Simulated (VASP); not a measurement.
# Ru (P6_3/mmc) in VASP: single point with PBE

Aim: the single point of Ru with PBE.

Program: VASP 6.6.1. These are calculated values, not measurements. Logs are shortened: lines on timing, memory, paths and dates and some standing lists are left out, and cuts for length are marked.

## Step 1: The cell of the first run

The structure is hexagonal, space group P6_3/mmc (No. 194). Conventional cell: a = 2.719 Å, b = 2.719 Å, c = 4.296 Å, α = 90.00°, β = 90.00°, γ = 120.00°. Ru (site symmetry -6m2) has 12 Ru at 2.66 to 2.72 Å within 3.5 Å.

## Step 2: Single point, PBE

INCAR

```
PREC     = Accurate       # precision mode
ENCUT    = 500            # plane-wave cutoff, eV
EDIFF    = 1E-6           # SCF threshold, eV
ISMEAR   = 0              # smearing method
SIGMA    = 0.05           # smearing width, eV
LREAL    = F              # projectors in reciprocal space
LASPH    = T              # aspherical terms in the spheres
NELM     = 120            # most SCF steps
ALGO     = Normal         # electronic algorithm
ISIF     = 2              # what is computed and relaxed
LWAVE    = F              # write WAVECAR
LCHARG   = F              # write CHGCAR
GGA      = PE             # functional
NBANDS   = 21             # bands
GGA_COMPAT= F
```

KPOINTS

```
regular mesh
0
Gamma
  8 8 6
```

POSCAR

```
Ru
1.0
    2.7193934969      0.0000000000      0.0000000000
   -1.3596967484      2.3550638512      0.0000000000
    0.0000000000      0.0000000000      4.2960585106
Ru
2
Direct
    0.3333333333      0.6666666667      0.7500000000
    0.6666666667      0.3333333333      0.2500000000
```

Potentials or basis: VASP PAW PBE potentials, release 64 (Ru_pv).

Started as:

```sh
$ cat potpaw_PBE.64/Ru_pv/POTCAR > POTCAR
$ mpirun -np 1 vasp_std > vasp.out
```

OUTCAR:

```text
PREC = Accurate
   ENCUT = 500
   EDIFF = 1E-6
   ISMEAR = 0
   LREAL = F
   LASPH = T
   NELM = 120
   ISIF = 2
   GGA = PE

 ion  position               nearest neighbor table
   1  0.333  0.667  0.750-   2 2.66   2 2.66   2 2.66   2 2.66   2 2.66   2 2.66
   2  0.667  0.333  0.250-   1 2.66   1 2.66   1 2.66   1 2.66   1 2.66   1 2.66

  LATTYP: Found a hexagonal cell.
 ALAT       =     2.7193934969
 C/A-ratio  =     1.5797855351

  Lattice vectors:

 A1 = (   2.7193934969,   0.0000000000,   0.0000000000)
 A2 = (  -1.3596967484,   2.3550638512,   0.0000000000)
 A3 = (   0.0000000000,   0.0000000000,   4.2960585106)

Analysis of symmetry for initial positions (statically):
=====================================================================
 Subroutine PRICEL returns:
 Original cell was already a primitive cell.

 Routine SETGRP: Setting up the symmetry group for a
 hexagonal supercell.

 Subroutine GETGRP returns: Found 24 space group operations
 (whereof 12 operations were pure point group operations)
 out of a pool of 24 trial point group operations.

The static configuration has the point symmetry D_3d.
 The point group associated with its full space group is D_6h.

Analysis of symmetry for dynamics (positions and initial velocities):
=====================================================================
 Subroutine PRICEL returns:
 Original cell was already a primitive cell.

 Routine SETGRP: Setting up the symmetry group for a
 hexagonal supercell.

 Subroutine GETGRP returns: Found 24 space group operations
 (whereof 12 operations were pure point group operations)
 out of a pool of 24 trial point group operations.

The dynamic configuration has the point symmetry D_3d.
 The point group associated with its full space group is D_6h.

 Subroutine INISYM returns: Found 24 space group operations
 (whereof 12 operations are pure point group operations),
 and found     1 'primitive' translations

----------------------------------------------------------------------------------------

                                     Primitive cell

  volume of cell :      27.5134

  direct lattice vectors                    reciprocal lattice vectors
     2.719393497  0.000000000  0.000000000     0.367729055  0.212308469  0.000000000
    -1.359696748  2.355063851  0.000000000     0.000000000  0.424616937  0.000000000
     0.000000000  0.000000000  4.296058511     0.000000000  0.000000000  0.232771504

  length of vectors
     2.719393497  2.719393497  4.296058511     0.424616937  0.424616937  0.232771504

  position of ions in fractional coordinates (direct lattice)
     0.333333333  0.666666667  0.750000000
     0.666666667  0.333333333  0.250000000

  ion indices of the primitive-cell ions
   primitive index   ion index
                 1           1
                 2           2

----------------------------------------------------------------------------------------

 KPOINTS: regular mesh

Automatic generation of k-mesh.
 Grid dimensions read from file:
 generate k-points for:    8    8    6

 Generating k-lattice:

  Cartesian coordinates                     Fractional coordinates (reciprocal lattice)
     0.045966132  0.026538559  0.000000000     0.125000000 -0.000000000  0.000000000
     0.000000000  0.053077117  0.000000000     0.000000000  0.125000000  0.000000000
     0.000000000  0.000000000  0.038795251     0.000000000  0.000000000  0.166666667

  Length of vectors
     0.053077117  0.053077117  0.038795251

  Shift w.r.t. Gamma in fractional coordinates (k-lattice)
     0.000000000  0.000000000  0.000000000

 Subroutine IBZKPT returns following result:
 ===========================================

 Found     40 irreducible k-points:

 Following reciprocal coordinates:
            Coordinates               Weight
  0.000000  0.000000  0.000000      1.000000
  0.125000  0.000000  0.000000      6.000000
  0.250000  0.000000  0.000000      6.000000
  0.375000 -0.000000  0.000000      6.000000
  0.500000  0.000000  0.000000      3.000000
  0.125000  0.125000  0.000000      6.000000
[... 16 lines left out ...]
  0.250000  0.000000  0.333333     12.000000
  0.375000 -0.000000  0.333333     12.000000
 [... further k-points ...]
   k-points           NKPTS =     40   k-points in BZ     NKDIM =     40   number of bands    NBANDS=     21
   number of dos      NEDOS =    301   number of ions     NIONS =      2
   total plane-waves  NPLWV =  12800
   dimension x,y,z NGX =    20 NGY =   20 NGZ =   32
   dimension x,y,z NGXF=    40 NGYF=   40 NGZF=   64
   ions per type =               2
   NGX,Y,Z   is equivalent  to a cutoff of  12.23, 12.23, 12.38 a.u.
   NGXF,Y,Z  is equivalent  to a cutoff of  24.45, 24.45, 24.77 a.u.
 SYSTEM =  unknown system
   PREC   = accura    normal or accurate (medium, high low for compatibility)
   ISTART =      0    job   : 0-new  1-cont  2-samecut
   ICHARG =      2    charge: 1-file 2-atom 10-const
   ISPIN  =      1    spin polarized calculation?
   LNONCOLLINEAR =      F non collinear calculations
   LSORBIT =      F    spin-orbit coupling
   LASPH  =      T    aspherical Exc in radial PAW
   ENCUT  =  500.0 eV  36.75 Ry    6.06 a.u.   4.96  4.96  7.83*2*pi/ulx,y,z
   NELM   =    120;   NELMIN=  2; NELMDL= -5     # of ELM steps
   EDIFF  = 0.1E-05   stopping-criterion for ELM
   LREAL  =      F    real-space projection
   EDIFFG = 0.1E-04   stopping-criterion for IOM
   NSW    =      0    number of steps for IOM
   IBRION =     -1    ionic relax: 0-MD 1-quasi-New 2-CG
   NFREE  =      0    steps in history (QN), initial steepest desc. (CG)
   ISIF   =      2    stress and relaxation
   ISYM   =      2    0-nonsym 1-usesym 2-fastsym
   POTIM  = 0.5000    time-step for ionic-motion
   TEBEG  =    0.0;   TEEND  =   0.0 temperature during run
   PSTRESS=    0.0 pullay stress
   NELECT =      28.0000    total number of electrons
   NUPDOWN=      -1.0000    fix difference up-down
   EMIN   =  10.00;   EMAX   =-10.00  energy-range for DOS
   EFERMI =   0.00;   METHOD = LEGACY
   ISMEAR =     0;   SIGMA  =   0.05  broadening in eV -4-tet -1-fermi 0-gaus
   EFERMI_NEDOS =   21; number of points for ismear=-14 and -15
   IALGO  =     38    algorithm
   IMIX   =      4    mixing-type and parameters
     AMIX     =   0.40;   BMIX     =  1.00
     AMIX_MAG =   1.60;   BMIX_MAG =  1.00
  volume/ion in A,a.u.               =      13.76        92.83
  Fermi-wavevector in a.u.,A,eV,Ry     =   1.646693  3.111798 36.893510  2.711596
  Thomas-Fermi vector in A             =   2.736278
   LORBIT       =      0    0 simple, 1 ext, 2 COOP (PROOUT), +10 PAW based schemes
   GGA     = PE    functional components
   LHFCALC =     F    Hartree Fock is set to
   AEXX    =    0.0000 exact exchange contribution
   IVDW    =     0    specifies the selected vdW correction
   LEPSILON=     F    determine dielectric tensor
   LRPA    =     F    only Hartree local field effects (RPA)
 non-spin polarized calculation
 Gauss-broadening in eV      SIGMA  =   0.05
  energy-cutoff  :      500.00
  volume of cell :       27.51
 maximum number of plane-waves:       710
 NGX is ok and might be reduce to    20

 number of electron      28.0000013 magnetization

 Free energy of the ion-electron system (eV)
  ---------------------------------------------------
  ext. energy  EPLUGINS =         0.00000000
  ---------------------------------------------------
  free energy    TOTEN  =       -18.48348542 eV

  energy without entropy =      -18.47947370  energy(sigma->0) =      -18.48147956

 E-fermi :  12.5434     XC(G=0): -14.0367

 val. band max:       12.5267936169   @ k =   0.3750  -0.0000   0.3333
 cond. band min:      12.5528007736   @ k =   0.1250   0.1250   0.3333
 fundamental gap:      0.0260071567
 Fermi energy:        12.5433725174

 k-point     1 :       0.0000    0.0000    0.0000
  band No.  band energies     occupation
      1     -30.9994      2.00000
      2     -30.0940      2.00000
      3     -30.0940      2.00000
      4     -29.9291      2.00000
      5     -29.9291      2.00000
      6     -29.9003      2.00000
[... 13 lines left out ...]
     20      23.0576      0.00000
     21      23.0719      0.00000

 k-point     2 :       0.1250    0.0000    0.0000
  band No.  band energies     occupation
      1     -30.9492      2.00000
      2     -30.1979      2.00000
      3     -30.1288      2.00000
      4     -30.0369      2.00000
      5     -29.9437      2.00000
      6     -29.9243      2.00000
[... 13 lines left out ...]
     20      23.0575      0.00000
     21      23.0683      0.00000

 k-point     3 :       0.2500    0.0000    0.0000
  band No.  band energies     occupation
      1     -30.8140      2.00000
      2     -30.4492      2.00000
      3     -30.2872      2.00000
      4     -30.2086      2.00000
      5     -29.9960      2.00000
      6     -29.9825      2.00000
[... 13 lines left out ...]
     20      23.0574      0.00000
     21      23.0630      0.00000

 k-point     4 :       0.3750   -0.0000    0.0000
  band No.  band energies     occupation
      1     -30.7001      2.00000
      2     -30.6405      2.00000
      3     -30.5248      2.00000
      4     -30.2843      2.00000
      5     -30.1055      2.00000
      6     -30.0243      2.00000
[... 13 lines left out ...]
     20      23.0425      0.00000
     21      23.0575      0.00000

 k-point     5 :       0.5000    0.0000    0.0000
  band No.  band energies     occupation
      1     -30.8037      2.00000
      2     -30.6200      2.00000
      3     -30.5379      2.00000
      4     -30.3147      2.00000
      5     -30.1814      2.00000
      6     -30.0422      2.00000
[... 13 lines left out ...]
     20      23.0566      0.00000
     21      23.5759      0.00000
[... 382 lines left out ...]
     20      23.0575      0.00000
     21      26.7568      0.00000

 k-point    22 :       0.1250    0.0000    0.3333
  band No.  band energies     occupation
      1     -30.7219      2.00000
      2     -30.2575      2.00000
      3     -30.1360      2.00000
      4     -30.0829      2.00000
      5     -30.0103      2.00000
      6     -29.9904      2.00000
[... 13 lines left out ...]
     20      23.0574      0.00000
     21      26.6453      0.00000

 k-point    23 :       0.2500    0.0000    0.3333
  band No.  band energies     occupation
      1     -30.7284      2.00000
      2     -30.4780      2.00000
      3     -30.2853      2.00000
      4     -30.1527      2.00000
      5     -30.0597      2.00000
      6     -30.0397      2.00000
[... 13 lines left out ...]
     20      23.0573      0.00000
     21      26.3626      0.00000

 k-point    24 :       0.3750   -0.0000    0.3333
  band No.  band energies     occupation
      1     -30.8366      2.00000
      2     -30.7081      2.00000
      3     -30.3172      2.00000
      4     -30.2201      2.00000
      5     -30.1022      2.00000
      6     -30.0902      2.00000
[... 13 lines left out ...]
     20      23.0571      0.00000
     21      24.0037      0.00000

 [... further k-points ...]
[... 5 lines left out ...]
  --------------------------------------------------------------------------------------
  -------------------------------------------------------------------------------------
  Total       -0.0177126     -0.0177126     -0.0088091     -0.0000000     -0.0000000      0.0000000
  in kB       -1.0314510     -1.0314510     -0.5129769     -0.0000000     -0.0000000      0.0000000
  external PRESSURE =      -0.8586263 kB  Pullay stress =       0.0000000 kB

 VOLUME and BASIS-vectors are now :
 -----------------------------------------------------------------------------
  energy-cutoff  :      500.00
  volume of cell :       27.51
      direct lattice vectors                 reciprocal lattice vectors
     2.719393497  0.000000000  0.000000000     0.367729055  0.212308469  0.000000000
    -1.359696748  2.355063851  0.000000000     0.000000000  0.424616937  0.000000000
     0.000000000  0.000000000  4.296058511     0.000000000  0.000000000  0.232771504

 POSITION                                       TOTAL-FORCE (eV/Angst)
 -----------------------------------------------------------------------------------
     -0.00000      1.57004      3.22204         0.000000      0.000000      0.000000
      1.35970      0.78502      1.07401        -0.000000     -0.000000      0.000000
 -----------------------------------------------------------------------------------
    total drift:                                0.000000     -0.000000      0.000000

  FREE ENERGIE OF THE ION-ELECTRON SYSTEM (eV)
  ---------------------------------------------------
  free  energy   TOTEN  =       -18.4834854208 eV

  energy  without entropy=      -18.4794736980  energy(sigma->0) =      -18.48147956
```

Wall time 14 s (1 thread of Intel Xeon 8481C, shared host); peak memory 0.14 GiB.

Results:

- Free energy: -18.4835 eV
- Pressure: -0.1 GPa
- Band gap on the k mesh: zero (bands 14 and 15 overlap by 3.02 eV)

Levels at points of the mesh, in eV from the Fermi level:
```csv
k point,band 12,band 13,band 14,band 15,band 16,band 17
"(0.00, 0.00, 0.00)",-1.81,-1.81,-1.31,-1.31,1.22,1.22
"(0.50, 0.00, 0.00)",-1.72,-1.42,1.45,1.86,1.94,4.05
"(0.00, 0.00, 0.50)",-2.65,-2.60,-2.60,0.59,0.59,0.59
"(0.50, 0.00, 0.50)",-0.98,0.50,0.50,1.70,1.70,3.40
```

The gap in the log of VASP goes by the Fermi energy; the results here count the filled bands.